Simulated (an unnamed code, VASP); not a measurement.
# Two plane-wave programs on Zr5AlN6

```
CELL_PARAMETERS angstrom
3.30727 0.00000 0.00000
-1.65364 2.86418 0.00000
0.00000 0.00000 17.09077
ATOMIC_POSITIONS crystal
Zr 0.33333 0.66667 0.00000
Zr 0.33333 0.66667 0.33333
Zr 0.33333 0.66667 0.66667
Zr 0.66667 0.33333 0.16667
Zr 0.66667 0.33333 0.83333
Al 0.66667 0.33333 0.50000
N 0.00000 0.00000 0.91667
N 0.00000 0.00000 0.25000
N 0.00000 0.00000 0.58333
N 0.00000 0.00000 0.08333
N 0.00000 0.00000 0.41667
N 0.00000 0.00000 0.75000
```

Alike in both runs: task single point; functional PBE; k mesh 6 × 6 × 1; occupations gaussian, width 0.1 eV; no spin polarisation.

|  | VASP | unnamed code |
| --- | --- | --- |
| version | VASP 6.6.1 | unnamed code |
| potentials or method | VASP PAW PBE potentials, release 64 (Zr_sv, Al, N) | scalar-relativistic, plane waves, PAW |
| plane-wave cutoff (eV) | 520 | 420 |
| valence electrons in the cell | 93 | 93 |

|  | VASP | unnamed code | unnamed code less VASP |
| --- | --- | --- | --- |
| gap on the k mesh at the Fermi level (eV) | none | none | - |
| pressure (GPa) | -23.8 | -23.9 | -0.12 |
| traceless stress, the component that is largest in VASP (GPa) | 0.91 | 0.90 | -0.009 |
| rms of the force components (eV/Å) | 0.177 | 0.175 | -0.0015 |

Atom by atom the forces differ by 0.002 eV/Å (rms over components). A gap of «none» marks a metal or a gap that the smearing closes.

The k mesh is coarse, so the values compare programs but aren't converged.

Time and hardware:

|  | VASP | unnamed code |
| --- | --- | --- |
| wall time | not given | 8.8 s |
| run on | 1 core | 1 thread |
| processor | Intel Xeon 6975P-C (Granite Rapids) | Intel Xeon at 2.5 GHz (Skylake/Cascade Lake) |
| launch command | `mpirun -np 1 vasp_std > vasp.out` | `dft run input.yaml --threads 1 --pin off --max-ram 2560MiB --backend cpu --events-out ev --progress --plain --runs-dir out` |

Each time is that of a single run on a shared host, so it is rough. A run may also have computed things that aren't shown. The unnamed code was a development build. These times show the scale of the cost.
